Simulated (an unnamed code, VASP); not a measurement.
## One calculation of SnO, two programs

The input INCAR:

```
SYSTEM = SnO
PREC = Accurate ; ENCUT = 520
EDIFF = 1E-7 ; ISMEAR = 0
SIGMA = 0.15 ; LREAL = .FALSE.
LASPH = .TRUE. ; NELM = 80
ALGO = Fast ; ISIF = 2
LWAVE = .FALSE. ; LCHARG = .FALSE.
GGA = PS ; NBANDS = 28
```

KPOINTS

```
regular mesh
0
G
  12 12 10
  0 0 0
```

File POSCAR:

```
SnO
1.0
    3.7487702404      0.0000000000      0.0000000000
    0.0000000000      3.7487702404      0.0000000000
    0.0000000000      0.0000000000      5.2838916539
Sn O
2 2
Direct
    0.0000000000      0.5000000000      0.2425296443
    0.5000000000      0.0000000000      0.7574703557
    0.0000000000      0.0000000000      0.0000000000
    0.5000000000      0.5000000000      0.0000000000
```

Input for the unnamed code:

```yaml
crystal:
  lattice:
    - [3.7487702404, 0.0, 0.0]
    - [0.0, 3.7487702404, 0.0]
    - [0.0, 0.0, 5.2838916539]
  atoms:
    - { symbol: Sn, position: [0.0, 0.5, 0.2425296443] }
    - { symbol: Sn, position: [0.5, 0.0, 0.7574703557] }
    - { symbol: O, position: [0.0, 0.0, 0.0] }
    - { symbol: O, position: [0.5, 0.5, 0.0] }
basis:
  ecutwfc: 520.0
kpoints:
  mp_grid: { grid: [12, 12, 10] }
hamiltonian:
  xc: pbesol
scf:
  occupations: { method: gaussian, width: 0.15 }
output:
  forces: true
  stress: true
  eigenvalues: true
```

Alike in both runs: task single point; functional PBEsol; k mesh 12 × 12 × 10; occupations gaussian, width 0.15 eV; no spin polarisation.

```csv
,VASP,unnamed code
version,VASP 6.6.1,unnamed code
potentials or method,"VASP PAW PBE potentials, release 64 (Sn_d, O)","scalar-relativistic, plane waves, PAW"
plane-wave cutoff (eV),520,520
valence electrons in the cell,40,40
```

|  | VASP | unnamed code | unnamed code less VASP |
| --- | --- | --- | --- |
| gap on the k mesh at the Fermi level (eV) | none | none | - |
| pressure (GPa) | -5.1 | -5.2 | -0.19 |
| traceless stress, the component that is largest in VASP (GPa) | -6.03 | -6.08 | -0.044 |
| rms of the force components (eV/Å) | 0.702 | 0.731 | +0.0299 |

VASP's potentials were made for PBE, not for PBEsol. Atom by atom the forces differ by 0.030 eV/Å (rms over components). A gap of «none» marks a metal or a gap that the smearing closes.

How long it took:

|  | unnamed code | VASP |
| --- | --- | --- |
| wall time | 20 s | not given |
| run on | 1 thread | 1 core |
| processor | Intel Xeon Platinum 8259CL (Skylake/Cascade Lake) | virtual AMD Turin |
| launch command | `dft run input.yaml --threads 1 --pin off --max-ram 2048MiB --backend cpu --events-out ev --progress --plain --runs-dir out` | `mpirun -np 1 vasp_std > vasp.out` |

Each time is that of a single run on a host shared with other jobs, which can slow it. A run may also have computed things that aren't shown. The unnamed code was a development build. These times show the scale of the cost.
